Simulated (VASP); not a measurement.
# NaI (I4_1/amd) in VASP: further runs, part 2 of 2

VASP 6.6.1. Earlier steps stand in the parts before.

**3. Single point, PBE+TS**

The input, INCAR:

```
  PREC = Accurate
  ENCUT = 520
  EDIFF = 1E-7
  ISMEAR = 0
  SIGMA = 0.02
  LREAL = False
  LASPH = True
  ALGO = Normal
  NELM = 100
  ISIF = 2
  LWAVE = False
  LCHARG = False
  IVDW = 2
```

The input, KPOINTS:

```
k-points
0
Gamma
  6 6 6
```

The input, POSCAR:

```
NaI
1.0
   -2.2145135000      2.2145135000      8.3637720000
    2.2145135000     -2.2145135000      8.3637720000
    2.2145135000      2.2145135000     -8.3637720000
I Na
2 2
Direct
    0.0000000000      0.0000000000      0.0000000000
    0.7500000000      0.2500000000      0.5000000000
    0.5000000000      0.5000000000      0.0000000000
    0.2500000000      0.7500000000      0.5000000000
```

Potentials or basis: VASP PAW PBE potentials, release 64 (I, Na_pv).

Command:

```sh
> cat potpaw_PBE.64/I/POTCAR potpaw_PBE.64/Na_pv/POTCAR > POTCAR
> mpirun -np 1 vasp_std > vasp.out
```

OUTCAR:

```text
PREC = Accurate
   ENCUT = 520
   EDIFF = 1E-7
   ISMEAR = 0
   LREAL = False
   LASPH = True
   NELM = 100
   ISIF = 2
   IVDW = 2
  IVDW =   2

 Found     30 irreducible k-points:

 Following reciprocal coordinates:
            Coordinates               Weight
  0.000000  0.000000  0.000000      1.000000
  0.166667 -0.000000  0.000000      8.000000
  0.333333  0.000000 -0.000000      8.000000
  0.500000  0.000000 -0.000000      4.000000
  0.166667  0.166667  0.000000      8.000000
  0.333333  0.166667  0.000000     16.000000
   k-points           NKPTS =     30   k-points in BZ     NKDIM =     30   number of bands    NBANDS=     18
   number of dos      NEDOS =    301   number of ions     NIONS =      4
   total plane-waves  NPLWV = 343000
   dimension x,y,z NGX =    70 NGY =   70 NGZ =   70
   dimension x,y,z NGXF=   140 NGYF=  140 NGZF=  140
   ions per type =               2   2
   NGX,Y,Z   is equivalent  to a cutoff of  13.03, 13.03, 13.03 a.u.
   NGXF,Y,Z  is equivalent  to a cutoff of  26.06, 26.06, 26.06 a.u.
 SYSTEM =  unknown system
   PREC   = accura    normal or accurate (medium, high low for compatibility)
   ISTART =      0    job   : 0-new  1-cont  2-samecut
   ICHARG =      2    charge: 1-file 2-atom 10-const
   ISPIN  =      1    spin polarized calculation?
   LNONCOLLINEAR =      F non collinear calculations
   LSORBIT =      F    spin-orbit coupling
   LASPH  =      T    aspherical Exc in radial PAW
   ENCUT  =  520.0 eV  38.22 Ry    6.18 a.u.  16.61 16.61 16.61*2*pi/ulx,y,z
   NELM   =    100;   NELMIN=  2; NELMDL= -5     # of ELM steps
   EDIFF  = 0.1E-06   stopping-criterion for ELM
   LREAL  =      F    real-space projection
   EDIFFG = 0.1E-05   stopping-criterion for IOM
   NSW    =      0    number of steps for IOM
   IBRION =     -1    ionic relax: 0-MD 1-quasi-New 2-CG
   NFREE  =      0    steps in history (QN), initial steepest desc. (CG)
   ISIF   =      2    stress and relaxation
   ISYM   =      2    0-nonsym 1-usesym 2-fastsym
   POTIM  = 0.5000    time-step for ionic-motion
   TEBEG  =    0.0;   TEEND  =   0.0 temperature during run

   SCALEE = 1.0000    scale energy and forces
   PSTRESS=    0.0 pullay stress
   NELECT =      28.0000    total number of electrons
   NUPDOWN=      -1.0000    fix difference up-down
   EMIN   =  10.00;   EMAX   =-10.00  energy-range for DOS
   EFERMI =   0.00;   METHOD = LEGACY
   ISMEAR =     0;   SIGMA  =   0.02  broadening in eV -4-tet -1-fermi 0-gaus
   EFERMI_NEDOS =   21; number of points for ismear=-14 and -15
   IALGO  =     38    algorithm
   IMIX   =      4    mixing-type and parameters
     AMIX     =   0.40;   BMIX     =  1.00
     AMIX_MAG =   1.60;   BMIX_MAG =  1.00
  volume/ion in A,a.u.               =      41.02       276.79
  Fermi-wavevector in a.u.,A,eV,Ry     =   0.908074  1.716011 11.219342  0.824598
  Thomas-Fermi vector in A             =   2.031957
   LORBIT       =      0    0 simple, 1 ext, 2 COOP (PROOUT), +10 PAW based schemes
   GGA     = PE    functional components
   LHFCALC =     F    Hartree Fock is set to
   AEXX    =    0.0000 exact exchange contribution
   IVDW    =     2    specifies the selected vdW correction
   LEPSILON=     F    determine dielectric tensor
   LRPA    =     F    only Hartree local field effects (RPA)

   CSHIFT  =0.1000    complex shift for real part using Kramers Kronig

   OMEGAMAX=  -1.0    maximum frequency
 non-spin polarized calculation
 Gauss-broadening in eV      SIGMA  =   0.02
  energy-cutoff  :      520.00
  volume of cell :      164.07
 maximum number of plane-waves:      4431
 NGX is ok and might be reduce to    70

 number of electron      28.0000003 magnetization

 Free energy of the ion-electron system (eV)
  ---------------------------------------------------
  ext. energy  EPLUGINS =         0.00000000
  ---------------------------------------------------
  free energy    TOTEN  =       -10.30218278 eV

  energy without entropy =      -10.30218278  energy(sigma->0) =      -10.30218278

 E-fermi :  -0.0513     XC(G=0):  -6.8414

 val. band max:       -0.1538609576   @ k =  -0.1667   0.1667   0.0000
 cond. band min:       2.9334916424   @ k =   0.0000   0.0000   0.0000
 fundamental gap:      3.0873525999
 Fermi energy:        -0.0513312923

 k-point     1 :       0.0000    0.0000    0.0000
  band No.  band energies     occupation
      1     -23.0382      2.00000
      2     -23.0367      2.00000
      3     -22.9832      2.00000
      4     -22.9832      2.00000
      5     -22.9832      2.00000
      6     -22.9832      2.00000
[... 10 lines left out ...]
     17       5.8529      0.00000
     18       6.1758      0.00000

 k-point     2 :       0.1667   -0.0000    0.0000
  band No.  band energies     occupation
      1     -23.0380      2.00000
      2     -23.0367      2.00000
      3     -22.9843      2.00000
      4     -22.9843      2.00000
      5     -22.9831      2.00000
      6     -22.9830      2.00000
[... 10 lines left out ...]
     17       5.8525      0.00000
     18       6.6148      0.00000

 k-point     3 :       0.3333    0.0000   -0.0000
  band No.  band energies     occupation
      1     -23.0377      2.00000
      2     -23.0367      2.00000
      3     -22.9865      2.00000
      4     -22.9864      2.00000
      5     -22.9827      2.00000
      6     -22.9825      2.00000
[... 10 lines left out ...]
     17       5.8190      0.00000
     18       6.5041      0.00000

 k-point     4 :       0.5000    0.0000   -0.0000
  band No.  band energies     occupation
      1     -23.0375      2.00000
      2     -23.0368      2.00000
      3     -22.9876      2.00000
      4     -22.9875      2.00000
      5     -22.9825      2.00000
      6     -22.9823      2.00000
[... 10 lines left out ...]
     17       5.8133      0.00000
     18       6.7223      0.00000

 k-point     5 :       0.1667    0.1667    0.0000
  band No.  band energies     occupation
      1     -23.0379      2.00000
      2     -23.0367      2.00000
      3     -22.9842      2.00000
      4     -22.9842      2.00000
      5     -22.9840      2.00000
      6     -22.9839      2.00000
[... 10 lines left out ...]
     17       5.9778      0.00000
     18       6.8777      0.00000

 k-point     6 :       0.3333    0.1667    0.0000
  band No.  band energies     occupation
      1     -23.0375      2.00000
      2     -23.0368      2.00000
      3     -22.9863      2.00000
      4     -22.9861      2.00000
      5     -22.9837      2.00000
      6     -22.9835      2.00000
[... 10 lines left out ...]
     17       6.0284      0.00000
     18       6.5926      0.00000

 [... further k-points ...]

------------------------ aborting loop because EDIFF is reached ----------------------------------------

  Hirshfeld charges:
            ion         q(e)
   ------------------------------
      1     I       -0.21966878
      2     I       -0.21966878
      3     Na       0.21966878
      4     Na       0.21966878

  Tkatchenko/Scheffler method for vdW energy calculation

  Number of pair interactions contributing to vdW energy:   31708

  Edisp (eV):   -1.49188

  FORCE on cell =-STRESS in cart. coord.  units (eV):
  Direction    XX          YY          ZZ          XY          YZ          ZX
  --------------------------------------------------------------------------------------
  -------------------------------------------------------------------------------------
  Total      -2.05082    -2.05082    -2.99045     0.00000     0.00000     0.00000
  in kB     -20.02712   -20.02712   -29.20303     0.00000     0.00000     0.00000
  external pressure =      -23.09 kB  Pullay stress =        0.00 kB

 VOLUME and BASIS-vectors are now :
 -----------------------------------------------------------------------------
  energy-cutoff  :      520.00
  volume of cell :      164.07
      direct lattice vectors                 reciprocal lattice vectors
    -2.214513500  2.214513500  8.363772000     0.000000000  0.225783225  0.059781639
     2.214513500 -2.214513500  8.363772000     0.225783225  0.000000000  0.059781639
     2.214513500  2.214513500 -8.363772000     0.225783225  0.225783225  0.000000000

 POSITION                                       TOTAL-FORCE (eV/Angst)
 -----------------------------------------------------------------------------------
      0.00000      0.00000      0.00000        -0.000000     -0.000000     -0.000000
      0.00000      2.21451      4.18189         0.000000      0.000000      0.000000
      0.00000      0.00000      8.36377         0.000000      0.000000     -0.000000
      2.21451      0.00000      4.18189        -0.000000     -0.000000      0.000000
 -----------------------------------------------------------------------------------
    total drift:                                0.000000     -0.000000      0.000000

  FREE ENERGIE OF THE ION-ELECTRON SYSTEM (eV)
  ---------------------------------------------------
  free  energy   TOTEN  =       -11.7940646739 eV

  energy  without entropy=      -11.7940646739  energy(sigma->0) =      -11.79406467
```

Run time: 5.5 min. Hardware: 1 thread of Intel Xeon Platinum 8488C (Sapphire Rapids), shared host; peak memory 0.69 GiB.

Results:

| Item | Value |
| --- | --- |
| Free energy | -11.7941 eV |
| Pressure | -2.3 GPa |
| Band gap on the k mesh | 3.09 eV (least direct gap 3.13 eV) |
| Hirshfeld charges | I -0.22; Na +0.22 e |
| Dispersion energy per atom | -0.373 eV |

Levels at points of the mesh, in eV from the valence-band top:
```tsv
k point	band 11	band 12	band 13	band 14	band 15	band 16	band 17	band 18
(0.00, 0.00, 0.00)	-0.34	-0.32	-0.32	-0.04	3.09	4.71	6.01	6.33
(0.50, 0.00, 0.00)	-0.81	-0.25	-0.22	-0.14	4.74	5.30	5.97	6.88
(0.50, 0.50, 0.00)	-1.53	-1.53	-0.25	-0.25	4.27	4.27	6.36	6.37
(0.50, 0.50, 0.50)	-0.43	-0.43	-0.22	-0.22	4.01	4.01	6.29	6.29
```

Caveat: spin-orbit coupling is left out, which moves the levels of the heavy elements.

**4. Single point, PBE+TS**

INCAR, as its differences from that of step 3:

```diff
@@ -13 +13,2 @@
   IVDW = 2
+  LVDWSCS = True
```

KPOINTS is that of step 3.

POSCAR is that of step 3.

Potentials or basis: VASP PAW PBE potentials, release 64 (I, Na_pv).

Command:

```sh
> cat potpaw_PBE.64/I/POTCAR potpaw_PBE.64/Na_pv/POTCAR > POTCAR
> mpirun -np 1 vasp_std > vasp.out
```

OUTCAR:

```text
PREC = Accurate
   ENCUT = 520
   EDIFF = 1E-7
   ISMEAR = 0
   LREAL = False
   LASPH = True
   NELM = 100
   ISIF = 2
   IVDW = 2
  IVDW =   2

 Found     30 irreducible k-points:

 Following reciprocal coordinates:
            Coordinates               Weight
  0.000000  0.000000  0.000000      1.000000
  0.166667 -0.000000  0.000000      8.000000
  0.333333  0.000000 -0.000000      8.000000
  0.500000  0.000000 -0.000000      4.000000
  0.166667  0.166667  0.000000      8.000000
  0.333333  0.166667  0.000000     16.000000
   k-points           NKPTS =     30   k-points in BZ     NKDIM =     30   number of bands    NBANDS=     18
   number of dos      NEDOS =    301   number of ions     NIONS =      4
   total plane-waves  NPLWV = 343000
   dimension x,y,z NGX =    70 NGY =   70 NGZ =   70
   dimension x,y,z NGXF=   140 NGYF=  140 NGZF=  140
   ions per type =               2   2
   NGX,Y,Z   is equivalent  to a cutoff of  13.03, 13.03, 13.03 a.u.
   NGXF,Y,Z  is equivalent  to a cutoff of  26.06, 26.06, 26.06 a.u.
 SYSTEM =  unknown system
   PREC   = accura    normal or accurate (medium, high low for compatibility)
   ISTART =      0    job   : 0-new  1-cont  2-samecut
   ICHARG =      2    charge: 1-file 2-atom 10-const
   ISPIN  =      1    spin polarized calculation?
   LNONCOLLINEAR =      F non collinear calculations
   LSORBIT =      F    spin-orbit coupling
   LASPH  =      T    aspherical Exc in radial PAW
   ENCUT  =  520.0 eV  38.22 Ry    6.18 a.u.  16.61 16.61 16.61*2*pi/ulx,y,z
   NELM   =    100;   NELMIN=  2; NELMDL= -5     # of ELM steps
   EDIFF  = 0.1E-06   stopping-criterion for ELM
   LREAL  =      F    real-space projection
   EDIFFG = 0.1E-05   stopping-criterion for IOM
   NSW    =      0    number of steps for IOM
   IBRION =     -1    ionic relax: 0-MD 1-quasi-New 2-CG
   NFREE  =      0    steps in history (QN), initial steepest desc. (CG)
   ISIF   =      2    stress and relaxation
   ISYM   =      2    0-nonsym 1-usesym 2-fastsym
   POTIM  = 0.5000    time-step for ionic-motion
   TEBEG  =    0.0;   TEEND  =   0.0 temperature during run

   SCALEE = 1.0000    scale energy and forces
   PSTRESS=    0.0 pullay stress
   NELECT =      28.0000    total number of electrons
   NUPDOWN=      -1.0000    fix difference up-down
[... 18 lines left out ...]

   CSHIFT  =0.1000    complex shift for real part using Kramers Kronig

   OMEGAMAX=  -1.0    maximum frequency
 non-spin polarized calculation
 Gauss-broadening in eV      SIGMA  =   0.02
  energy-cutoff  :      520.00
  volume of cell :      164.07
 maximum number of plane-waves:      4431
 NGX is ok and might be reduce to    70

 number of electron      28.0000003 magnetization

 Free energy of the ion-electron system (eV)
  ---------------------------------------------------
  ext. energy  EPLUGINS =         0.00000000
  ---------------------------------------------------
  free energy    TOTEN  =       -10.30218278 eV

  energy without entropy =      -10.30218278  energy(sigma->0) =      -10.30218278

 E-fermi :  -0.0513     XC(G=0):  -6.8414

 val. band max:       -0.1538609576   @ k =  -0.1667   0.1667   0.0000
 cond. band min:       2.9334916424   @ k =   0.0000   0.0000   0.0000
 fundamental gap:      3.0873525999
 Fermi energy:        -0.0513312923

 k-point     1 :       0.0000    0.0000    0.0000
  band No.  band energies     occupation
      1     -23.0382      2.00000
      2     -23.0367      2.00000
      3     -22.9832      2.00000
      4     -22.9832      2.00000
      5     -22.9832      2.00000
      6     -22.9832      2.00000
[... 103 lines left out ...]
      5     -22.9837      2.00000
      6     -22.9835      2.00000
[... 10 lines left out ...]
     17       6.0284      0.00000
     18       6.5926      0.00000

 [... further k-points ...]

------------------------ aborting loop because EDIFF is reached ----------------------------------------

  Hirshfeld charges:
            ion         q(e)
   ------------------------------
      1     I       -0.21966878
      2     I       -0.21966878
      3     Na       0.21966878
      4     Na       0.21966878

  Tkatchenko/Scheffler method for vdW energy calculation

  Number of pair interactions contributing to vdW energy:   31708

  Edisp (eV):   -1.32486

  FORCE on cell =-STRESS in cart. coord.  units (eV):
  Direction    XX          YY          ZZ          XY          YZ          ZX
  --------------------------------------------------------------------------------------
  -------------------------------------------------------------------------------------
  Total      -0.98712    -0.98712    -1.66941     0.00000     0.00000     0.00000
  in kB      -9.63964    -9.63964   -16.30255     0.00000     0.00000     0.00000
  external pressure =      -11.86 kB  Pullay stress =        0.00 kB

 VOLUME and BASIS-vectors are now :
 -----------------------------------------------------------------------------
  energy-cutoff  :      520.00
  volume of cell :      164.07
      direct lattice vectors                 reciprocal lattice vectors
    -2.214513500  2.214513500  8.363772000     0.000000000  0.225783225  0.059781639
     2.214513500 -2.214513500  8.363772000     0.225783225  0.000000000  0.059781639
     2.214513500  2.214513500 -8.363772000     0.225783225  0.225783225  0.000000000

 POSITION                                       TOTAL-FORCE (eV/Angst)
 -----------------------------------------------------------------------------------
      0.00000      0.00000      0.00000        -0.000000      0.000000      0.000000
      0.00000      2.21451      4.18189        -0.000000      0.000000     -0.000000
      0.00000      0.00000      8.36377        -0.000000      0.000000      0.000000
      2.21451      0.00000      4.18189         0.000000     -0.000000      0.000000
 -----------------------------------------------------------------------------------
    total drift:                                0.000000     -0.000000      0.000000

  FREE ENERGIE OF THE ION-ELECTRON SYSTEM (eV)
  ---------------------------------------------------
  free  energy   TOTEN  =       -11.6270453740 eV

  energy  without entropy=      -11.6270453740  energy(sigma->0) =      -11.62704537
```

OSZICAR:

```text
N       E                     dE             d eps       ncg     rms          rms(c)
DAV:   1     0.208963638032E+03    0.20896E+03   -0.12519E+04  1080   0.135E+03
DAV:   2     0.522302028912E+01   -0.20374E+03   -0.19891E+03  1388   0.318E+02
DAV:   3    -0.101550659556E+02   -0.15378E+02   -0.15251E+02  1186   0.954E+01
DAV:   4    -0.105700180541E+02   -0.41495E+00   -0.41479E+00  1406   0.177E+01
DAV:   5    -0.105826790312E+02   -0.12661E-01   -0.12660E-01  1440   0.277E+00    0.234E+00
DAV:   6    -0.103335217695E+02    0.24916E+00   -0.38046E-01  1172   0.285E+00    0.166E+00
DAV:   7    -0.102855748226E+02    0.47947E-01   -0.29499E-01  1270   0.244E+00    0.103E+00
DAV:   8    -0.103017354147E+02   -0.16161E-01   -0.28764E-02  1114   0.116E+00    0.413E-01
DAV:   9    -0.103010151434E+02    0.72027E-03   -0.80836E-04  1166   0.237E-01    0.150E-01
DAV:  10    -0.103021570509E+02   -0.11419E-02   -0.17861E-03  1138   0.267E-01    0.434E-02
DAV:  11    -0.103021648560E+02   -0.78051E-05   -0.70838E-05  1392   0.656E-02    0.127E-02
DAV:  12    -0.103021789700E+02   -0.14114E-04   -0.13695E-05  1152   0.296E-02    0.268E-03
DAV:  13    -0.103021826880E+02   -0.37179E-05   -0.58974E-06  1148   0.127E-02    0.190E-03
DAV:  14    -0.103021828228E+02   -0.13486E-06   -0.25823E-07  1122   0.288E-03    0.179E-03
DAV:  15    -0.103021827842E+02    0.38641E-07   -0.19861E-08   762   0.125E-03
   1 F= -.11627045E+02 E0= -.11627045E+02  d E =-.806198E-15
```

stdout:

```text
POSCAR found type information on POSCAR I Na
 POSCAR found :  2 types and       4 ions
 scaLAPACK will be used
 LDA part: xc-table for (Slater+PW92), standard interpolation
 POSCAR, INCAR and KPOINTS ok, starting setup
 FFT: planning ... GRIDC
 FFT: planning ... GRID_SOFT
 FFT: planning ... GRID
 WAVECAR not read
 entering main loop
 augmentation electrons   28.1013507407760
 total        electrons   28.1013507407760
 augmentation electrons   290.642193518537
 total        electrons   290.642193518537
 augmentation electrons   5.72598109636330
 soft         electrons   22.3753699553550
 total        electrons   28.1013510517183
 translations:           2           2           2
```

It took 5 min on 1 thread of Intel Xeon Platinum 8488C (Sapphire Rapids), shared host; peak memory 0.69 GiB.

What came out:

```
Free energy                : -11.6270 eV
Pressure                   : -1.2 GPa
Band gap on the k mesh     : 3.09 eV (least direct gap 3.13 eV)
Hirshfeld charges          : I -0.22; Na +0.22 e
Dispersion energy per atom : -0.331 eV
```

Caveat: spin-orbit coupling is left out, which moves the levels of the heavy elements. A k mesh can miss the band edges.
